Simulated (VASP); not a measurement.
The system is AlN.

```xyz
4
Lattice="3.1130 0.0000 0.0000 -1.5565 2.6959 0.0000 0.0000 0.0000 4.9810" Properties=species:S:1:pos:R:3 pbc="T T T"
Al    0.0000    1.7973    0.0000
Al    1.5565    0.8986    2.4905
N     0.0000    1.7973    1.8928
N     1.5565    0.8986    4.3833
```

Base run:

| Item | Value |
| --- | --- |
| Program | VASP 6.6.1 |
| Functional | RPBE |
| Potentials or basis | VASP PAW PBE potentials, release 64 (Al, N) |
| Cutoff | 600 eV |
| k mesh | 12 × 12 × 4 |
| Occupations | gaussian, width 0.01 eV |
| Spin | no spin polarisation |

Its results: band gap on the k mesh 4.27 eV; pressure 6.6 GPa; largest force 0.136 eV/Å.

Task: The run is repeated on the same cell with these changes: functional from RPBE to r2SCAN; cutoff from 600 eV to 660 eV. What comes out?

Result: Band gap on the k mesh 4.90 eV; pressure -1.3 GPa; largest force 0.121 eV/Å.

Caveats: the PAW data sets were made with another functional, which shifts forces and pressure a little; the cell stands under pressure (at least some runs).

A k mesh can miss the band edges.

Wall time of the runs with 4 atoms in the input: RPBE single point, 79 s; r2SCAN single point, 5.1 min. They ran on one MPI rank of Intel Xeon 8259CL. Launch command: `mpirun -np 1 vasp_std > vasp.out`. This isn't a like-for-like benchmark. The hosts were shared, so the times are rough.
